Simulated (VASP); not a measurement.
Set up this calculation in VASP 6.6.1, as the native input.

```
Task                   : single point
Functional             : LDA
Potentials or basis    : VASP PAW LDA potentials, release 64 (Al, Ga_d)
Cutoff                 : 520 eV
k mesh                 : 2 × 2 × 2
Occupations            : gaussian, width 0.05 eV
Spin                   : no spin polarisation
Dipole correction      : no
Further INCAR settings : LREAL = Auto; ALGO = Normal; EDIFF = 1e-07; NBANDS = 76
```

The structure of Al32Ga (a cell with a defect) lies in POSCAR:

```
Al32Ga
1.0
    8.1000000000      0.0000000000      0.0000000000
    0.0000000000      8.1000000000      0.0000000000
    0.0000000000      0.0000000000      8.1000000000
Al Ga
32 1
Direct
    0.5013901235     -0.0450586420     -0.0000366667
    0.7156569136      0.2143791358     -0.0001808642
    0.7540145679      0.0009928395      0.2575819753
    0.0135892593      0.0140304938     -0.0000377778
    0.3334492593      0.2126946914      0.0000581481
    0.5177823457      0.5131100000     -0.0003611111
    0.7653206173      0.7870574074     -0.0001340741
    0.2518887654     -0.0012143210      0.2514829630
    0.5074839506      0.2480638272      0.2765691358
    0.7415965432      0.5022702469      0.2845903704
    0.5023034568     -0.0060162963      0.4999612346
    0.7655486420      0.2420095062      0.4999630864
    0.7540087654      0.0009974074      0.7423404938
   -0.1328732099      0.4957974074      0.0000160494
    0.2428409877      0.7494443210     -0.0001476543
    0.0014186420      0.2561198765      0.2459403704
    0.2602719753      0.5056993827      0.2782587654
    0.5018716049      0.7483320988      0.2564064198
    0.0048308642     -0.0035075309      0.5000127160
    0.2430180247      0.2442309877      0.4999470370
    0.4969312346      0.5052776543      0.4999713580
    0.7520675309      0.7592683951      0.4999727160
    0.2517896296     -0.0011465432      0.7484833333
    0.5074766667      0.2482225926      0.7237413580
    0.7416054321      0.5023543210      0.7155903704
   -0.0008628395      0.7506081481      0.2524497531
    0.0050279012      0.5040954321      0.4999043210
    0.2496343210      0.7603154321      0.4999896296
    0.0012185185      0.2560388889      0.7541970370
    0.2602435802      0.5058903704      0.7218465432
    0.5018880247      0.7484216049      0.7434404938
   -0.0008582716      0.7507660494      0.7474344444
    0.1517638272      0.4422914815      0.0000502469
```

The input as run:

INCAR

```
PREC = Accurate ; ENCUT = 520
EDIFF = 1E-7 ; ISMEAR = 0
SIGMA = 0.05 ; LREAL = Auto
LASPH = True ; NELM = 60
ALGO = Normal ; ISIF = 2
LWAVE = False ; LCHARG = False
GGA = CA ; NBANDS = 76
```

KPOINTS

```
Automatic mesh
0
Gamma
  2 2 2
```

Potentials or basis: VASP PAW LDA potentials, release 64 (Al, Ga_d).

Command:

```bash
$ cat potpaw_LDA.64/Al/POTCAR potpaw_LDA.64/Ga_d/POTCAR > POTCAR
$ mpirun -np 1 vasp_std > vasp.out
```

It gave:

```json
{
  "Pressure": "1.2 GPa",
  "Largest force": "0.206 eV/Å",
  "Band gap on the k mesh": "zero (an odd number of electrons rules out a gap without spin polarisation)"
}
```

Caveat: the k points lie up to 0.39 Å⁻¹ apart, too coarse for converged energies and pressures of a metal.

Run time: 3.5 min on 1 thread of Intel(R) Xeon(R) 6975P-C (Granite Rapids), on a shared host, peak memory 0.49 GiB.
